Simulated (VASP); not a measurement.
# Ta5Si2Pd (P4/mmm) in VASP: a series of runs

Ta5Si2Pd is run at these levels: PBE; tasks: single point.

Program: VASP 6.6.1. These are calculated values, not measurements. Logs are shortened: lines on timing, memory, paths and dates and some standing lists are left out, and cuts for length are marked.

### 1 The cell of the first run

Symmetry: P4/mmm, No. 123, tetragonal system. The conventional cell has a = 6.123 Å, b = 6.123 Å, c = 4.562 Å, α = 90.00°, β = 90.00°, γ = 90.00°. Within 3.5 Å of Ta (site symmetry m2m) lie 1 Pd at 2.47 Å and 6 Ta at 2.63 to 3.49 Å and 4 Si at 3.16 Å. Within 3.1 Å of Ta (site symmetry 4/mmm) lie 2 Pd at 2.28 Å and 4 Si at 3.06 Å. Si (site symmetry mmm) has 10 Ta at 3.06 to 3.16 Å and 4 Pd at 3.82 Å within 4.0 Å. Pd (site symmetry 4/mmm) has 6 Ta at 2.28 to 2.47 Å within 3.0 Å.

The cell was generated, and may not be a known phase.

### 2 Single point, PBE

INCAR reads:

```
PREC = Accurate ; ENCUT = 500
EDIFF = 1E-6 ; ISMEAR = 0
SIGMA = 0.2 ; LREAL = False
LASPH = True ; NELM = 120
ALGO = Normal ; ISIF = 2
LWAVE = False ; LCHARG = True
GGA = PE ; LELF = True
LVHAR = True ; NBANDS = 46
GGA_COMPAT = False
```

KPOINTS reads:

```
regular mesh
0
Gamma
  3 3 4
```

POSCAR reads:

```
Ta5Si2Pd
1.0
    6.1233374414      0.0000000000      0.0000000000
    0.0000000000      6.1233374414      0.0000000000
    0.0000000000      0.0000000000      4.5624121001
Ta Si Pd
5 2 1
Direct
    0.7150268961      0.7150268961      0.0000000000
    0.2849731039      0.7150268961      0.0000000000
    0.7150268961      0.2849731039      0.0000000000
    0.0000000000      0.0000000000      0.5000000000
    0.2849731039      0.2849731039      0.0000000000
    0.0000000000      0.5000000000      0.5000000000
    0.5000000000      0.0000000000      0.5000000000
    0.0000000000      0.0000000000      0.0000000000
```

Potentials or basis: VASP PAW PBE potentials, release 64 (Ta_pv, Si, Pd).

Command:

```bash
cat potpaw_PBE.64/Ta_pv/POTCAR potpaw_PBE.64/Si/POTCAR potpaw_PBE.64/Pd/POTCAR > POTCAR
mpirun -np 1 vasp_std > vasp.out
```

OUTCAR:

```text
PREC = Accurate
   ENCUT = 500
   EDIFF = 1E-6
   ISMEAR = 0
   LREAL = False
   LASPH = True
   NELM = 120
   ISIF = 2
   GGA = PE

 ion  position               nearest neighbor table
   1  0.715  0.715  0.000-   8 2.47   3 2.63   2 2.63   7 3.16   6 3.16   6 3.16   7 3.16   4 3.36
                             4 3.36   3 3.49   2 3.49
   2  0.285  0.715  0.000-   8 2.47   5 2.63   1 2.63   7 3.16   6 3.16   6 3.16   7 3.16   4 3.36
                             4 3.36   5 3.49   1 3.49
   3  0.715  0.285  0.000-   8 2.47   5 2.63   1 2.63   7 3.16   6 3.16   6 3.16   7 3.16   4 3.36
                             4 3.36   5 3.49   1 3.49
   4  0.000  0.000  0.500-   8 2.28   8 2.28   6 3.06   7 3.06   6 3.06   7 3.06   3 3.36   1 3.36
                             2 3.36   3 3.36   5 3.36   5 3.36   1 3.36   2 3.36
   5  0.285  0.285  0.000-   8 2.47   3 2.63   2 2.63   7 3.16   6 3.16   6 3.16   7 3.16   4 3.36
                             4 3.36   2 3.49   3 3.49
   6  0.000  0.500  0.500-   4 3.06   4 3.06   3 3.16   1 3.16   5 3.16   1 3.16   2 3.16   3 3.16
                             5 3.16   2 3.16
   7  0.500  0.000  0.500-   4 3.06   4 3.06   3 3.16   1 3.16   5 3.16   1 3.16   2 3.16   3 3.16
                             5 3.16   2 3.16
   8  0.000  0.000  0.000-   4 2.28   4 2.28   3 2.47   1 2.47   5 2.47   2 2.47

  LATTYP: Found a simple tetragonal cell.
 ALAT       =     6.1233374414
 C/A-ratio  =     0.7450858529

  Lattice vectors:

 A1 = (   6.1233374414,   0.0000000000,   0.0000000000)
 A2 = (   0.0000000000,   6.1233374414,   0.0000000000)
 A3 = (   0.0000000000,   0.0000000000,   4.5624121001)

Analysis of symmetry for initial positions (statically):
=====================================================================
 Subroutine PRICEL returns:
 Original cell was already a primitive cell.

 Routine SETGRP: Setting up the symmetry group for a
 simple tetragonal supercell.

 Subroutine GETGRP returns: Found 16 space group operations
 (whereof 16 operations were pure point group operations)
 out of a pool of 16 trial point group operations.

The static configuration has the point symmetry D_4h.

Analysis of symmetry for dynamics (positions and initial velocities):
=====================================================================
 Subroutine PRICEL returns:
 Original cell was already a primitive cell.

 Routine SETGRP: Setting up the symmetry group for a
 simple tetragonal supercell.

 Subroutine GETGRP returns: Found 16 space group operations
 (whereof 16 operations were pure point group operations)
 out of a pool of 16 trial point group operations.

The dynamic configuration has the point symmetry D_4h.

 Subroutine INISYM returns: Found 16 space group operations
 (whereof 16 operations are pure point group operations),
 and found     1 'primitive' translations

----------------------------------------------------------------------------------------

                                     Primitive cell

  volume of cell :     171.0688

  direct lattice vectors                    reciprocal lattice vectors
     6.123337441  0.000000000  0.000000000     0.163309635  0.000000000  0.000000000
     0.000000000  6.123337441  0.000000000     0.000000000  0.163309635  0.000000000
     0.000000000  0.000000000  4.562412100     0.000000000  0.000000000  0.219182305

  length of vectors
     6.123337441  6.123337441  4.562412100     0.163309635  0.163309635  0.219182305

  position of ions in fractional coordinates (direct lattice)
     0.715026896  0.715026896  0.000000000
     0.284973104  0.715026896  0.000000000
     0.715026896  0.284973104  0.000000000
     0.000000000  0.000000000  0.500000000
     0.284973104  0.284973104  0.000000000
     0.000000000  0.500000000  0.500000000
     0.500000000  0.000000000  0.500000000
     0.000000000  0.000000000  0.000000000

  ion indices of the primitive-cell ions
   primitive index   ion index
                 1           1
                 2           2
                 3           3
                 4           4
                 5           5
                 6           6
                 7           7
                 8           8

----------------------------------------------------------------------------------------

 KPOINTS: regular mesh

Automatic generation of k-mesh.
 Grid dimensions read from file:
 generate k-points for:    3    3    4

 Generating k-lattice:

  Cartesian coordinates                     Fractional coordinates (reciprocal lattice)
     0.054436545  0.000000000  0.000000000     0.333333333  0.000000000  0.000000000
     0.000000000  0.054436545  0.000000000     0.000000000  0.333333333  0.000000000
     0.000000000  0.000000000  0.054795576     0.000000000  0.000000000  0.250000000

  Length of vectors
     0.054436545  0.054436545  0.054795576

  Shift w.r.t. Gamma in fractional coordinates (k-lattice)
     0.000000000  0.000000000  0.000000000

 Subroutine IBZKPT returns following result:
 ===========================================

 Found      9 irreducible k-points:

 Following reciprocal coordinates:
            Coordinates               Weight
  0.000000  0.000000  0.000000      1.000000
  0.333333  0.000000  0.000000      4.000000
  0.333333  0.333333  0.000000      4.000000
  0.000000  0.000000  0.250000      2.000000
  0.333333  0.000000  0.250000      8.000000
  0.333333  0.333333  0.250000      8.000000
  0.000000  0.000000  0.500000      1.000000
  0.333333  0.000000  0.500000      4.000000
  0.333333  0.333333  0.500000      4.000000
   k-points           NKPTS =      9   k-points in BZ     NKDIM =      9   number of bands    NBANDS=     46
   number of dos      NEDOS =    301   number of ions     NIONS =      8
   total plane-waves  NPLWV =  82944
   dimension x,y,z NGX =    48 NGY =   48 NGZ =   36
   dimension x,y,z NGXF=    96 NGYF=   96 NGZF=   72
   ions per type =               5   2   1
   NGX,Y,Z   is equivalent  to a cutoff of  13.03, 13.03, 13.12 a.u.
   NGXF,Y,Z  is equivalent  to a cutoff of  26.06, 26.06, 26.24 a.u.
 SYSTEM =  unknown system
   PREC   = accura    normal or accurate (medium, high low for compatibility)
   ISTART =      0    job   : 0-new  1-cont  2-samecut
   ICHARG =      2    charge: 1-file 2-atom 10-const
   ISPIN  =      1    spin polarized calculation?
   LNONCOLLINEAR =      F non collinear calculations
   LSORBIT =      F    spin-orbit coupling
   LASPH  =      T    aspherical Exc in radial PAW
   ENCUT  =  500.0 eV  36.75 Ry    6.06 a.u.  11.16 11.16  8.32*2*pi/ulx,y,z
   NELM   =    120;   NELMIN=  2; NELMDL= -5     # of ELM steps
   EDIFF  = 0.1E-05   stopping-criterion for ELM
   LREAL  =      F    real-space projection
   EDIFFG = 0.1E-04   stopping-criterion for IOM
   NSW    =      0    number of steps for IOM
   IBRION =     -1    ionic relax: 0-MD 1-quasi-New 2-CG
   NFREE  =      0    steps in history (QN), initial steepest desc. (CG)
   ISIF   =      2    stress and relaxation
   ISYM   =      2    0-nonsym 1-usesym 2-fastsym
   POTIM  = 0.5000    time-step for ionic-motion
   TEBEG  =    0.0;   TEEND  =   0.0 temperature during run
   PSTRESS=    0.0 pullay stress
   NELECT =      73.0000    total number of electrons
   NUPDOWN=      -1.0000    fix difference up-down
   EMIN   =  10.00;   EMAX   =-10.00  energy-range for DOS
   EFERMI =   0.00;   METHOD = LEGACY
   ISMEAR =     0;   SIGMA  =   0.20  broadening in eV -4-tet -1-fermi 0-gaus
   EFERMI_NEDOS =   21; number of points for ismear=-14 and -15
   IALGO  =     38    algorithm
   IMIX   =      4    mixing-type and parameters
     AMIX     =   0.40;   BMIX     =  1.00
     AMIX_MAG =   1.60;   BMIX_MAG =  1.00
  volume/ion in A,a.u.               =      21.38       144.30
  Fermi-wavevector in a.u.,A,eV,Ry     =   1.232515  2.329115 20.668512  1.519093
  Thomas-Fermi vector in A             =   2.367282
   LORBIT       =      0    0 simple, 1 ext, 2 COOP (PROOUT), +10 PAW based schemes
   GGA     = PE    functional components
   LHFCALC =     F    Hartree Fock is set to
   AEXX    =    0.0000 exact exchange contribution
   IVDW    =     0    specifies the selected vdW correction
   LEPSILON=     F    determine dielectric tensor
   LRPA    =     F    only Hartree local field effects (RPA)
 non-spin polarized calculation
 Gauss-broadening in eV      SIGMA  =   0.20
  energy-cutoff  :      500.00
  volume of cell :      171.07
 maximum number of plane-waves:      4354
 NGX is ok and might be reduce to    48

 number of electron      72.9999995 magnetization

 Free energy of the ion-electron system (eV)
  ---------------------------------------------------
  ext. energy  EPLUGINS =         0.00000000
  ---------------------------------------------------
  free energy    TOTEN  =       -65.97537278 eV

  energy without entropy =      -65.82415937  energy(sigma->0) =      -65.89976608

 E-fermi :   4.9881     XC(G=0): -10.9659

 val. band max:        4.9337455706   @ k =   0.0000   0.0000   0.0000
 cond. band min:       5.1042541046   @ k =   0.3333   0.0000   0.0000
 fundamental gap:      0.1705085340
 Fermi energy:         4.9880843137

 k-point     1 :       0.0000    0.0000    0.0000
  band No.  band energies     occupation
      1     -30.1199      2.00000
      2     -29.9181      2.00000
      3     -29.9181      2.00000
      4     -29.8415      2.00000
      5     -29.7423      2.00000
      6     -29.6625      2.00000
[... 38 lines left out ...]
     45       7.1547      0.00000
     46       7.7410      0.00000

 k-point     2 :       0.3333    0.0000    0.0000
  band No.  band energies     occupation
      1     -30.1191      2.00000
      2     -29.9282      2.00000
      3     -29.9134      2.00000
      4     -29.7924      2.00000
      5     -29.7155      2.00000
      6     -29.6822      2.00000
[... 335 lines left out ...]
 k-point     9 :       0.3333    0.3333    0.5000
  band No.  band energies     occupation
      1     -30.2805      2.00000
      2     -29.9243      2.00000
      3     -29.9239      2.00000
      4     -29.7938      2.00000
      5     -29.6950      2.00000
      6     -29.6495      2.00000
[... 38 lines left out ...]
     45       7.7258      0.00000
     46       7.8301      0.00000

------------------------ aborting loop because EDIFF is reached ----------------------------------------

  FORCE on cell =-STRESS in cart. coord.  units (eV):
  Direction    XX          YY          ZZ          XY          YZ          ZX
  --------------------------------------------------------------------------------------
  -------------------------------------------------------------------------------------
  Total        0.0464584      0.0464584      0.1889412      0.0000000     -0.0000000      0.0000000
  in kB        0.4351148      0.4351148      1.7695639      0.0000000     -0.0000000      0.0000000
  external PRESSURE =       0.8799312 kB  Pullay stress =       0.0000000 kB

 VOLUME and BASIS-vectors are now :
 -----------------------------------------------------------------------------
  energy-cutoff  :      500.00
  volume of cell :      171.07
      direct lattice vectors                 reciprocal lattice vectors
     6.123337441  0.000000000  0.000000000     0.163309635  0.000000000  0.000000000
     0.000000000  6.123337441  0.000000000     0.000000000  0.163309635  0.000000000
     0.000000000  0.000000000  4.562412100     0.000000000  0.000000000  0.219182305

 POSITION                                       TOTAL-FORCE (eV/Angst)
 -----------------------------------------------------------------------------------
      4.37835      4.37835      0.00000         0.002973      0.002973     -0.000000
      1.74499      4.37835      0.00000        -0.002973      0.002973      0.000000
      4.37835      1.74499      0.00000         0.002973     -0.002973     -0.000000
      0.00000      0.00000      2.28121        -0.000000      0.000000     -0.000000
      1.74499      1.74499      0.00000        -0.002973     -0.002973     -0.000000
      0.00000      3.06167      2.28121        -0.000000      0.000000     -0.000000
      3.06167      0.00000      2.28121        -0.000000      0.000000     -0.000000
      0.00000      0.00000      0.00000        -0.000000      0.000000     -0.000000
 -----------------------------------------------------------------------------------
    total drift:                                0.000000     -0.000000      0.000000

  FREE ENERGIE OF THE ION-ELECTRON SYSTEM (eV)
  ---------------------------------------------------
  free  energy   TOTEN  =       -65.9753727804 eV

  energy  without entropy=      -65.8241593723  energy(sigma->0) =      -65.89976608
```

Run time: 1.8 min. Hardware: 1 thread of Intel Xeon 8481C, shared host; peak memory 0.3 GiB.

What came out:

| Property | Result |
| --- | --- |
| Free energy | -65.9754 eV |
| Pressure | 0.1 GPa |
| Largest force | 0.004 eV/Å |
| Band gap on the k mesh | zero (an odd number of electrons rules out a gap without spin polarisation) |

Forces on the atoms (eV/Å):
```
Ta   0.003  0.003  0.000
Ta  -0.003  0.003  0.000
Ta   0.003 -0.003  0.000
Ta   0.000  0.000  0.000
Ta  -0.003 -0.003  0.000
Si   0.000  0.000  0.000
Si   0.000  0.000  0.000
Pd   0.000  0.000  0.000
```

Levels at points of the mesh, in eV from the Fermi level:
| k point | band 32 | band 33 | band 34 | band 35 | band 36 | band 37 | band 38 | band 39 | band 40 | band 41 |
| --- | --- | --- | --- | --- | --- | --- | --- | --- | --- | --- |
| (0.00, 0.00, 0.00) | -1.11 | -0.53 | -0.52 | -0.22 | -0.22 | -0.05 | -0.05 | 1.19 | 1.59 | 1.59 |
| (0.00, 0.00, 0.50) | -1.41 | -0.74 | -0.40 | -0.25 | -0.25 | 0.15 | 0.17 | 0.39 | 0.67 | 0.95 |

Caveat: spin-orbit coupling is left out, which moves the levels of the heavy elements.

### 3 Single point, PBE

This run uses another cell than the first one, of 17.85 Å³/atom.

INCAR reads:

```
  PREC = Accurate
  ENCUT = 500
  EDIFF = 1E-6
  ISMEAR = 0
  SIGMA = 0.2
  LREAL = F
  LASPH = T
  NELM = 120
  ALGO = Normal
  ISIF = 2
  LWAVE = F
  LCHARG = F
  GGA = PE
  NBANDS = 46
  GGA_COMPAT = F
```

KPOINTS reads:

```
regular mesh
0
Gamma
  3 3 3
```

POSCAR reads:

```
Ta5Si2Pd
1.0
    5.0701413782      0.0000000000      0.0000000000
    0.0000000000      5.0701413782      0.0000000000
    0.0000000000      0.0000000000      5.5561670172
Ta Si Pd
5 2 1
Direct
    0.5000000000      0.5000000000      0.0000000000
    0.0000000000      0.0000000000      0.7561936350
    0.0000000000      0.0000000000      0.2438063650
    0.0000000000      0.5000000000      0.5000000000
    0.5000000000      0.0000000000      0.5000000000
    0.0000000000      0.5000000000      0.0000000000
    0.5000000000      0.0000000000      0.0000000000
    0.5000000000      0.5000000000      0.5000000000
```

Potentials or basis: VASP PAW PBE potentials, release 64 (Ta_pv, Si, Pd).

Command:

```bash
cat potpaw_PBE.64/Ta_pv/POTCAR potpaw_PBE.64/Si/POTCAR potpaw_PBE.64/Pd/POTCAR > POTCAR
mpirun -np 1 vasp_std > vasp.out
```

Run time: 50 s. Hardware: 1 thread of Intel Xeon 8481C, shared host; peak memory 0.26 GiB.

It converged, with:

```
Free energy            : -73.6557 eV
Pressure               : -0.4 GPa
Largest force          : 0.082 eV/Å
Band gap on the k mesh : zero (an odd number of electrons rules out a gap without spin polarisation)
```

Forces in eV/Å, atoms in the order of the input:
```
Ta   0.000  0.000  0.000
Ta   0.000  0.000 -0.082
Ta   0.000  0.000  0.082
Ta   0.000  0.000  0.000
Ta   0.000  0.000  0.000
Si   0.000  0.000  0.000
Si   0.000  0.000  0.000
Pd   0.000  0.000  0.000
```

Stress tensor (GPa, compression positive):
```
-0.48  0.00  0.00
 0.00 -0.48  0.00
 0.00  0.00 -0.23
```

Levels at points of the mesh, in eV from the Fermi level:
| k point | band 33 | band 34 | band 35 | band 36 | band 37 | band 38 | band 39 | band 40 |
| --- | --- | --- | --- | --- | --- | --- | --- | --- |
| (0.00, 0.00, 0.00) | -1.05 | -0.46 | -0.46 | 0.45 | 0.45 | 0.51 | 0.92 | 0.99 |

Caveat: the k points lie up to 0.41 Å⁻¹ apart, too coarse for converged energies and pressures of a metal; spin-orbit coupling is left out, which moves the levels of the heavy elements.

The gap in the log of VASP goes by the Fermi energy; the results here count the filled bands.